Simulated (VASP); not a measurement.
Wanted: the native input for a VASP 6.6.1 run.

```
Task                   : single point
Functional             : PBEsol
Potentials or basis    : VASP PAW PBE potentials, release 64 (Pd)
Cutoff                 : 520 eV
k mesh                 : 18 × 18 × 6
Occupations            : gaussian, width 0.1 eV
Spin                   : no spin polarisation
Dipole correction      : no
Further INCAR settings : ALGO = Fast; EDIFF = 1e-06; NBANDS = 28
```

The structure of Pd lies in POSCAR:

```
Pd
1.0
    2.6615743080      0.0000000000      0.0000000000
   -1.3307871540      2.3049909648      0.0000000000
    0.0000000000      0.0000000000      8.7796625256
Pd
4
Direct
    0.0000000000      0.0000000000      0.0000000000
    0.3333333333      0.6666666667      0.2500000000
    0.0000000000      0.0000000000      0.5000000000
    0.6666666667      0.3333333333      0.7500000000
```

This isn't the form of Pd at room conditions, which is fcc.

One way to write it, as run:

INCAR

```
PREC = Accurate
ENCUT = 520
EDIFF = 1E-6
ISMEAR = 0
SIGMA = 0.1
LREAL = False
LASPH = True
NELM = 80
ALGO = Fast
ISIF = 2
LWAVE = False
LCHARG = False
GGA = PS
NBANDS = 28
```

KPOINTS

```
Automatic mesh
0
Gamma
  18 18 6
```

Potentials or basis: VASP PAW PBE potentials, release 64 (Pd).

Command:

```console
$ cat potpaw_PBE.64/Pd/POTCAR > POTCAR
$ mpirun -np 1 vasp_std > vasp.out
```

It gave:

```yaml
Pressure: 19.6 GPa
Band_gap_on_the_k_mesh: zero (bands 20 and 21 overlap by 1.10 eV)
```

Caveat: the cell stands under pressure; the PAW data sets were made with another functional, which shifts forces and pressure a little.

It took 120 s on 1 thread of Intel(R) Xeon(R) Platinum 8488C (Sapphire Rapids), on a shared host, peak memory 0.29 GiB.
